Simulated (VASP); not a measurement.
Crystal: CdS.

```xyz
8
Lattice="-3.5806 2.1213 0.0000 -3.5527 -2.0730 -0.0009 -0.1117 0.0032 13.2881" Properties=species:S:1:pos:R:3 pbc="T T T"
Cd   -5.6144   -0.0027    4.6558
Cd   -5.7782   -0.0535   11.1506
Cd   -0.7461    0.2097    1.2888
Cd   -0.8606   -0.1142    7.7736
S    -0.8610   -0.0070    5.3990
S    -0.9601   -0.0281   11.9079
S    -5.5315    0.0374    1.8682
S    -5.6039    0.1440    8.3618
```

* Program: VASP 6.6.1
* Task: relaxation of cell and atoms
* Functional: PBE
* Potentials or basis: VASP PAW PBE potentials, release 64 (Cd, S)
* Cutoff: 600 eV
* k mesh: 4 × 4 × 1
* Occupations: gaussian, width 0.1 eV
* Spin: no spin polarisation

At the start: pressure 5.0 GPa; volume 24.85 Å³/atom.

Q: Where does the relaxation end?

A: Over 27 steps the energy falls by 122.8 meV/atom and the volume is 26.19 Å³/atom (+5.4 %); space group P1 (No. 1, to 0.1 Å) before, P6_3mc (No. 186, to 0.1 Å).

The path:
| step | energy change (eV) | largest force (eV/Å) | pressure (GPa) | volume (Å³) |
| --- | --- | --- | --- | --- |
| 1 | 0.0000 | 2.7265 | 4.98 | 198.78 |
| 2 | -0.6874 | 0.7487 | -2.54 | 221.79 |
| 3 | -0.7020 | 0.8550 | -1.75 | 218.21 |
| 4 | -0.8634 | 0.5962 | -0.62 | 211.95 |
| 5 | -0.9055 | 0.3763 | 0.56 | 206.95 |
| 6 | -0.9316 | 0.2214 | 0.15 | 208.58 |
| 7 | -0.9397 | 0.2572 | -0.21 | 210.14 |
| 8 | -0.9596 | 0.1804 | -0.08 | 209.69 |
| 9 | -0.9681 | 0.2417 | 0.08 | 209.14 |
| 10 | -0.9754 | 0.0737 | -0.05 | 209.60 |
| 11 | -0.9755 | 0.0792 | -0.06 | 209.64 |
| 12 | -0.9766 | 0.0527 | 0.05 | 209.21 |
| 13 | -0.9767 | 0.0574 | 0.08 | 209.11 |
| 14 | -0.9775 | 0.0428 | -0.03 | 209.55 |
| 15 | -0.9778 | 0.0446 | -0.14 | 209.98 |
| 16 | -0.9783 | 0.0439 | -0.11 | 209.88 |
| 17 | -0.9792 | 0.0539 | -0.03 | 209.56 |
| 18 | -0.9786 | 0.1171 | 0.14 | 208.94 |
| 19 | -0.9793 | 0.0732 | 0.02 | 209.37 |
| 20 | -0.9800 | 0.0608 | 0.02 | 209.37 |
| 21 | -0.9811 | 0.0399 | 0.03 | 209.36 |
| 22 | -0.9812 | 0.0444 | 0.03 | 209.36 |
| 23 | -0.9818 | 0.0319 | -0.03 | 209.61 |
| 24 | -0.9819 | 0.0385 | -0.06 | 209.73 |
| 25 | -0.9822 | 0.0290 | 0.04 | 209.34 |
| 26 | -0.9822 | 0.0284 | 0.05 | 209.31 |
| 27 | -0.9824 | 0.0158 | 0.00 | 209.50 |

Final structure:
```
Cd S
1.0
    -3.64589    2.10494   -0.01706
    -3.64499   -2.10351   -0.01738
    -0.05794    0.00112   13.65537
Cd S
4 4
Cartesian
  -5.7021 0.0055 4.5770
  -5.7465 -0.0020 11.4072
  -0.8313 0.0114 1.1857
  -0.8677 -0.0108 8.0142
  -0.8450 0.0039 5.4408
  -0.8885 -0.0019 12.2688
  -5.6949 0.0126 2.0055
  -5.7311 -0.0091 8.8351
```

Caveat: the k points lie up to 0.46 Å⁻¹ apart in the final cell.

The PBE cell relaxation behind this (8 atoms in its input) took 44 min of wall time on one MPI rank of Intel Xeon Platinum 8259CL (Skylake/Cascade Lake). Command: `mpirun -np 1 vasp_std > vasp.out`. The host was shared, so the time is rough.
